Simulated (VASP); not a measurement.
# RbAl3As (Pm-3m) in VASP: further runs

The runs below take RbAl3As through single point, with PBE.

All numbers are computed with VASP 6.6.1; they aren't measurements. Logs are shortened: lines on timing, memory, paths and dates and some standing lists are left out, and cuts for length are marked.

## Step 1: The cell of the first run

The structure is cubic, space group Pm-3m (No. 221). The conventional cell has a = 5.788 Å, b = 5.788 Å, c = 5.788 Å, α = 90.00°, β = 90.00°, γ = 90.00°. Within 3.8 Å of Rb (site symmetry m-3m) lie 6 Al at 2.89 Å. Within 3.8 Å of Al (site symmetry 4/mmm) lie 2 Rb at 2.89 Å. As (site symmetry m-3m) has 12 Al at 4.09 Å and 8 Rb at 5.01 Å within 5.4 Å.

The cell was generated, and may not be a known phase.

## Step 2: Single point, PBE

Input file INCAR:

```
PREC = Accurate
ENCUT = 500
EDIFF = 1E-6
ISMEAR = 0
SIGMA = 0.1
LREAL = F
LASPH = T
NELM = 120
ALGO = Normal
ISIF = 2
LWAVE = F
LCHARG = T
GGA = PE
LELF = T
LVHAR = T
NBANDS = 20
GGA_COMPAT = F
```

Input file KPOINTS:

```
regular mesh
0
Gamma
  8 8 8
```

Input file POSCAR:

```
RbAl3As
1.0
    5.7879888235      0.0000000000      0.0000000000
    0.0000000000      5.7879888235      0.0000000000
    0.0000000000      0.0000000000      5.7879888235
Rb Al As
1 3 1
Direct
    0.5000000000      0.5000000000      0.5000000000
    0.0000000000      0.5000000000      0.5000000000
    0.5000000000      0.0000000000      0.5000000000
    0.5000000000      0.5000000000      0.0000000000
    0.0000000000      0.0000000000      0.0000000000
```

Potentials or basis: VASP PAW PBE potentials, release 64 (Rb_sv, Al, As).

Command:

```sh
$ cat potpaw_PBE.64/Rb_sv/POTCAR potpaw_PBE.64/Al/POTCAR potpaw_PBE.64/As/POTCAR > POTCAR
$ mpirun -np 1 vasp_std > vasp.out
```

OUTCAR:

```text
PREC = Accurate
   ENCUT = 500
   EDIFF = 1E-6
   ISMEAR = 0
   LREAL = F
   LASPH = T
   NELM = 120
   ISIF = 2
   GGA = PE

 ion  position               nearest neighbor table
   1  0.500  0.500  0.500-   2 2.89   3 2.89   4 2.89   4 2.89   3 2.89   2 2.89
   2  0.000  0.500  0.500-   1 2.89   1 2.89
   3  0.500  0.000  0.500-   1 2.89   1 2.89
   4  0.500  0.500  0.000-   1 2.89   1 2.89
   5  0.000  0.000  0.000-

  LATTYP: Found a simple cubic cell.
 ALAT       =     5.7879888235

  Lattice vectors:

 A1 = (   5.7879888235,   0.0000000000,   0.0000000000)
 A2 = (   0.0000000000,   5.7879888235,   0.0000000000)
 A3 = (   0.0000000000,   0.0000000000,   5.7879888235)

Analysis of symmetry for initial positions (statically):
=====================================================================
 Subroutine PRICEL returns:
 Original cell was already a primitive cell.

 Routine SETGRP: Setting up the symmetry group for a
 simple cubic supercell.

 Subroutine GETGRP returns: Found 48 space group operations
 (whereof 48 operations were pure point group operations)
 out of a pool of 48 trial point group operations.

The static configuration has the point symmetry O_h .

Analysis of symmetry for dynamics (positions and initial velocities):
=====================================================================
 Subroutine PRICEL returns:
 Original cell was already a primitive cell.

 Routine SETGRP: Setting up the symmetry group for a
 simple cubic supercell.

 Subroutine GETGRP returns: Found 48 space group operations
 (whereof 48 operations were pure point group operations)
 out of a pool of 48 trial point group operations.

The dynamic configuration has the point symmetry O_h .

 Subroutine INISYM returns: Found 48 space group operations
 (whereof 48 operations are pure point group operations),
 and found     1 'primitive' translations

----------------------------------------------------------------------------------------

                                     Primitive cell

  volume of cell :     193.9023

  direct lattice vectors                    reciprocal lattice vectors
     5.787988824  0.000000000  0.000000000     0.172771584  0.000000000  0.000000000
     0.000000000  5.787988824  0.000000000     0.000000000  0.172771584  0.000000000
     0.000000000  0.000000000  5.787988824     0.000000000  0.000000000  0.172771584

  length of vectors
     5.787988824  5.787988824  5.787988824     0.172771584  0.172771584  0.172771584

  position of ions in fractional coordinates (direct lattice)
     0.500000000  0.500000000  0.500000000
     0.000000000  0.500000000  0.500000000
     0.500000000  0.000000000  0.500000000
     0.500000000  0.500000000  0.000000000
     0.000000000  0.000000000  0.000000000

  ion indices of the primitive-cell ions
   primitive index   ion index
                 1           1
                 2           2
                 3           3
                 4           4
                 5           5

----------------------------------------------------------------------------------------

 KPOINTS: regular mesh

Automatic generation of k-mesh.
 Grid dimensions read from file:
 generate k-points for:    8    8    8

 Generating k-lattice:

  Cartesian coordinates                     Fractional coordinates (reciprocal lattice)
     0.021596448  0.000000000  0.000000000     0.125000000  0.000000000  0.000000000
     0.000000000  0.021596448  0.000000000     0.000000000  0.125000000  0.000000000
     0.000000000  0.000000000  0.021596448     0.000000000  0.000000000  0.125000000

  Length of vectors
     0.021596448  0.021596448  0.021596448

  Shift w.r.t. Gamma in fractional coordinates (k-lattice)
     0.000000000  0.000000000  0.000000000

 Subroutine IBZKPT returns following result:
 ===========================================

 Found     35 irreducible k-points:

 Following reciprocal coordinates:
            Coordinates               Weight
  0.000000  0.000000  0.000000      1.000000
  0.125000  0.000000  0.000000      6.000000
  0.250000  0.000000  0.000000      6.000000
  0.375000  0.000000  0.000000      6.000000
  0.500000  0.000000  0.000000      3.000000
  0.125000  0.125000  0.000000     12.000000
[... 16 lines left out ...]
  0.375000  0.375000  0.125000     24.000000
  0.500000  0.375000  0.125000     24.000000
 [... further k-points ...]
   k-points           NKPTS =     35   k-points in BZ     NKDIM =     35   number of bands    NBANDS=     20
   number of dos      NEDOS =    301   number of ions     NIONS =      5
   total plane-waves  NPLWV =  74088
   dimension x,y,z NGX =    42 NGY =   42 NGZ =   42
   dimension x,y,z NGXF=    84 NGYF=   84 NGZF=   84
   ions per type =               1   3   1
   NGX,Y,Z   is equivalent  to a cutoff of  12.06, 12.06, 12.06 a.u.
   NGXF,Y,Z  is equivalent  to a cutoff of  24.13, 24.13, 24.13 a.u.
 SYSTEM =  unknown system
   PREC   = accura    normal or accurate (medium, high low for compatibility)
   ISTART =      0    job   : 0-new  1-cont  2-samecut
   ICHARG =      2    charge: 1-file 2-atom 10-const
   ISPIN  =      1    spin polarized calculation?
   LNONCOLLINEAR =      F non collinear calculations
   LSORBIT =      F    spin-orbit coupling
   LASPH  =      T    aspherical Exc in radial PAW
   ENCUT  =  500.0 eV  36.75 Ry    6.06 a.u.  10.55 10.55 10.55*2*pi/ulx,y,z
   NELM   =    120;   NELMIN=  2; NELMDL= -5     # of ELM steps
   EDIFF  = 0.1E-05   stopping-criterion for ELM
   LREAL  =      F    real-space projection
   EDIFFG = 0.1E-04   stopping-criterion for IOM
   NSW    =      0    number of steps for IOM
   IBRION =     -1    ionic relax: 0-MD 1-quasi-New 2-CG
   NFREE  =      0    steps in history (QN), initial steepest desc. (CG)
   ISIF   =      2    stress and relaxation
   ISYM   =      2    0-nonsym 1-usesym 2-fastsym
   POTIM  = 0.5000    time-step for ionic-motion
   TEBEG  =    0.0;   TEEND  =   0.0 temperature during run
   PSTRESS=    0.0 pullay stress
   NELECT =      23.0000    total number of electrons
   NUPDOWN=      -1.0000    fix difference up-down
   EMIN   =  10.00;   EMAX   =-10.00  energy-range for DOS
   EFERMI =   0.00;   METHOD = LEGACY
   ISMEAR =     0;   SIGMA  =   0.10  broadening in eV -4-tet -1-fermi 0-gaus
   EFERMI_NEDOS =   21; number of points for ismear=-14 and -15
   IALGO  =     38    algorithm
   IMIX   =      4    mixing-type and parameters
     AMIX     =   0.40;   BMIX     =  1.00
     AMIX_MAG =   1.60;   BMIX_MAG =  1.00
  volume/ion in A,a.u.               =      38.78       261.70
  Fermi-wavevector in a.u.,A,eV,Ry     =   0.804371  1.520041  8.803143  0.647013
  Thomas-Fermi vector in A             =   1.912415
   LORBIT       =      0    0 simple, 1 ext, 2 COOP (PROOUT), +10 PAW based schemes
   GGA     = PE    functional components
   LHFCALC =     F    Hartree Fock is set to
   AEXX    =    0.0000 exact exchange contribution
   IVDW    =     0    specifies the selected vdW correction
   LEPSILON=     F    determine dielectric tensor
   LRPA    =     F    only Hartree local field effects (RPA)
 non-spin polarized calculation
 Gauss-broadening in eV      SIGMA  =   0.10
  energy-cutoff  :      500.00
  volume of cell :      193.90
 maximum number of plane-waves:      4956
   NGX = 21   NGY = 21   NGZ = 21

 number of electron      22.9999999 magnetization

 Free energy of the ion-electron system (eV)
  ---------------------------------------------------
  ext. energy  EPLUGINS =         0.00000000
  ---------------------------------------------------
  free energy    TOTEN  =        -7.89269812 eV

  energy without entropy =       -7.87266132  energy(sigma->0) =       -7.88267972

 E-fermi :   1.2197     XC(G=0):  -7.4809

 val. band max:        1.1891502363   @ k =   0.3750   0.3750   0.2500
 cond. band min:       1.2254447830   @ k =   0.2500   0.2500   0.2500
 fundamental gap:      0.0362945468
 Fermi energy:         1.2196996600

 k-point     1 :       0.0000    0.0000    0.0000
  band No.  band energies     occupation
      1     -27.0080      2.00000
      2     -11.4113      2.00000
      3     -11.4113      2.00000
      4     -11.4113      2.00000
      5      -8.0969      2.00000
      6      -4.0422      2.00000
[... 12 lines left out ...]
     19       4.0340      0.00000
     20       4.0340      0.00000

 k-point     2 :       0.1250    0.0000    0.0000
  band No.  band energies     occupation
      1     -27.0078      2.00000
      2     -11.4218      2.00000
      3     -11.4110      2.00000
      4     -11.4110      2.00000
      5      -8.0889      2.00000
      6      -4.0106      2.00000
[... 12 lines left out ...]
     19       4.4224      0.00000
     20       4.4224      0.00000

 k-point     3 :       0.2500    0.0000    0.0000
  band No.  band energies     occupation
      1     -27.0075      2.00000
      2     -11.4466      2.00000
      3     -11.4101      2.00000
      4     -11.4101      2.00000
      5      -8.0696      2.00000
      6      -3.9479      2.00000
[... 12 lines left out ...]
     19       4.1309      0.00000
     20       4.6512      0.00000

 k-point     4 :       0.3750    0.0000    0.0000
  band No.  band energies     occupation
      1     -27.0072      2.00000
      2     -11.4710      2.00000
      3     -11.4093      2.00000
      4     -11.4093      2.00000
      5      -8.0502      2.00000
      6      -3.9080      2.00000
[... 12 lines left out ...]
     19       4.2078      0.00000
     20       4.6367      0.00000

 k-point     5 :       0.5000    0.0000    0.0000
  band No.  band energies     occupation
      1     -27.0071      2.00000
      2     -11.4811      2.00000
      3     -11.4089      2.00000
      4     -11.4089      2.00000
      5      -8.0422      2.00000
      6      -3.8985      2.00000
[... 12 lines left out ...]
     19       4.2422      0.00000
     20       4.6170      0.00000
[... 353 lines left out ...]
      6      -3.5595      2.00000
[... 12 lines left out ...]
     19       3.9784      0.00000
     20       4.2896      0.00000

 k-point    22 :       0.5000    0.2500    0.1250
  band No.  band energies     occupation
      1     -27.0065      2.00000
      2     -11.4784      2.00000
      3     -11.4428      2.00000
      4     -11.4178      2.00000
      5      -8.0278      2.00000
      6      -3.5107      2.00000
[... 12 lines left out ...]
     19       4.0328      0.00000
     20       4.1444      0.00000

 k-point    23 :       0.3750    0.3750    0.1250
  band No.  band energies     occupation
      1     -27.0064      2.00000
      2     -11.4674      2.00000
      3     -11.4668      2.00000
      4     -11.4173      2.00000
      5      -8.0237      2.00000
      6      -3.3337      2.00000
[... 12 lines left out ...]
     19       3.8452      0.00000
     20       4.6780      0.00000

 k-point    24 :       0.5000    0.3750    0.1250
  band No.  band energies     occupation
      1     -27.0062      2.00000
      2     -11.4769      2.00000
      3     -11.4666      2.00000
      4     -11.4169      2.00000
      5      -8.0198      2.00000
      6      -3.2288      2.00000
[... 12 lines left out ...]
     19       3.8754      0.00000
     20       4.7965      0.00000

 [... further k-points ...]
[... 5 lines left out ...]
  --------------------------------------------------------------------------------------
  -------------------------------------------------------------------------------------
  Total        0.0169937      0.0169937      0.0169937     -0.0000000     -0.0000000     -0.0000000
  in kB        0.1404153      0.1404153      0.1404153     -0.0000000     -0.0000000     -0.0000000
  external PRESSURE =       0.1404153 kB  Pullay stress =       0.0000000 kB

 VOLUME and BASIS-vectors are now :
 -----------------------------------------------------------------------------
  energy-cutoff  :      500.00
  volume of cell :      193.90
      direct lattice vectors                 reciprocal lattice vectors
     5.787988824  0.000000000  0.000000000     0.172771584  0.000000000  0.000000000
     0.000000000  5.787988824  0.000000000     0.000000000  0.172771584  0.000000000
     0.000000000  0.000000000  5.787988824     0.000000000  0.000000000  0.172771584

 POSITION                                       TOTAL-FORCE (eV/Angst)
 -----------------------------------------------------------------------------------
      2.89399      2.89399      2.89399         0.000000      0.000000      0.000000
      0.00000      2.89399      2.89399         0.000000      0.000000      0.000000
      2.89399      0.00000      2.89399         0.000000      0.000000      0.000000
      2.89399      2.89399      0.00000         0.000000      0.000000      0.000000
      0.00000      0.00000      0.00000         0.000000      0.000000      0.000000
 -----------------------------------------------------------------------------------
    total drift:                                0.000000     -0.000000     -0.000000

  FREE ENERGIE OF THE ION-ELECTRON SYSTEM (eV)
  ---------------------------------------------------
  free  energy   TOTEN  =        -7.8926981226 eV

  energy  without entropy=       -7.8726613200  energy(sigma->0) =       -7.88267972
```

Run time: 85 s. Hardware: 1 thread of Intel Xeon 8481C, shared host; peak memory 0.33 GiB.

Results:

| Item | Value |
| --- | --- |
| Free energy | -7.8927 eV |
| Pressure | 0.0 GPa |
| Band gap on the k mesh | zero (an odd number of electrons rules out a gap without spin polarisation) |

Levels at points of the mesh, in eV from the Fermi level:
```csv
k point,band 7,band 8,band 9,band 10,band 11,band 12,band 13,band 14,band 15,band 16
"(0.00, 0.00, 0.00)",-3.72,-3.72,-0.98,-0.98,-0.98,1.66,1.66,1.66,2.20,2.20
"(0.50, 0.00, 0.00)",-3.63,-3.56,-0.77,-0.77,0.10,0.31,0.79,0.79,1.23,1.45
"(0.50, 0.50, 0.00)",-3.72,-3.72,-0.74,-0.36,-0.36,-0.28,-0.26,0.55,0.55,0.88
"(0.50, 0.50, 0.50)",-3.41,-3.41,-1.88,-1.88,-1.88,-1.15,0.93,0.93,1.62,1.62
```

## Step 3: Single point, PBE

This run uses another cell than the first one, of 38.33 Å³/atom.

Input file INCAR:

```
SYSTEM = RbAl3As
ALGO     = Normal         ! electronic algorithm
EDIFF    = 1E-6           ! SCF threshold, eV
ENCUT    = 500            ! plane-wave cutoff, eV
GGA      = PE             ! functional
GGA_COMPAT= .False.      
ISIF     = 2              ! what is computed and relaxed
ISMEAR   = 0              ! smearing method
LASPH    = .True.         ! aspherical terms in the spheres
LCHARG   = .True.         ! write CHGCAR
LELF     = .True.         ! ELF
LREAL    = .False.        ! projectors in reciprocal space
LVHAR    = .True.       
LWAVE    = .False.        ! write WAVECAR
NBANDS   = 20             ! bands
NELM     = 120            ! most SCF steps
PREC     = Accurate       ! precision mode
SIGMA    = 0.1            ! smearing width, eV
```

Input file KPOINTS:

```
k-points
0
Gamma
  4 4 4
  0 0 0
```

POSCAR: that of step 2 with these lines changed.

```diff
@@ -2,5 +2,5 @@
 1.0
-    5.7879888235      0.0000000000      0.0000000000
-    0.0000000000      5.7879888235      0.0000000000
-    0.0000000000      0.0000000000      5.7879888235
+    5.7655718039      0.0000000000      0.0000000000
+    0.0000000000      5.7655718039      0.0000000000
+    0.0000000000      0.0000000000      5.7655718039
 Rb Al As
```

Potentials or basis: VASP PAW PBE potentials, release 64 (Rb_sv, Al, As).

Command:

```sh
$ cat potpaw_PBE.64/Rb_sv/POTCAR potpaw_PBE.64/Al/POTCAR potpaw_PBE.64/As/POTCAR > POTCAR
$ mpirun -np 1 vasp_std > vasp.out
```

Run time: 41 s. Hardware: 1 thread of Intel Xeon (Emerald Rapids), shared host; peak memory 0.27 GiB.

Results (log left out):

* Free energy: -7.8824 eV
* Pressure: 0.3 GPa
* Band gap on the k mesh: zero (an odd number of electrons rules out a gap without spin polarisation)

Levels at points of the mesh, in eV from the Fermi level:
```csv
k point,band 9,band 10,band 11,band 12,band 13,band 14
"(0.00, 0.00, 0.00)",-1.13,-1.13,-1.13,1.57,1.57,1.57
"(0.50, 0.00, 0.00)",-0.92,-0.92,-0.02,0.21,0.67,0.67
"(0.50, 0.50, 0.00)",-0.89,-0.49,-0.49,-0.40,-0.38,0.42
"(0.50, 0.50, 0.50)",-2.04,-2.04,-2.04,-1.26,0.83,0.83
```

The gap in the log of VASP goes by the Fermi energy; the results here count the filled bands.